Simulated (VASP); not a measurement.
A run of VASP 6.6.1:

File INCAR:

```
  PREC = Accurate
  ENCUT = 520
  EDIFF = 1E-7
  ISMEAR = -1
  SIGMA = 0.05
  LREAL = False
  LASPH = True
  NELM = 150
  ALGO = Normal
  ISIF = 2
  LWAVE = False
  LCHARG = False
  ISPIN = 2
  MAGMOM = 1 1 1
  LORBIT = 11
  LMAXMIX = 4
  GGA = PE
  NBANDS = 24
```

File KPOINTS:

```
Automatic mesh
0
Gamma
  11 11 15
```

Contents of POSCAR:

```
Ir
1.0
    4.3787963392      0.0000000000      0.0000000000
   -2.1893981696      3.7921488678      0.0000000000
    0.0000000000      0.0000000000      2.7022485971
Ir
3
Direct
    1.0000000000      0.0000000000      0.0000000000
    0.3333333333      0.6666666667      0.5000000000
    0.6666666667      0.3333333333      0.5000000000
```

Potentials or basis: VASP PAW PBE potentials, release 64 (Ir).

Command:

```console
$ cat potpaw_PBE.64/Ir/POTCAR > POTCAR
$ mpirun -np 1 vasp_std > vasp.out
```

Hardware: 1 thread of Intel(R) Xeon(R) Platinum 8488C (Sapphire Rapids), with other jobs on the host.

**Question.** Estimate the wall time of this run.

**Answer.** Wall time 3.7 min on 1 thread of Intel(R) Xeon(R) Platinum 8488C (Sapphire Rapids), on a shared host, peak memory 0.32 GiB. Counts: scf iterations 16, k points 128.
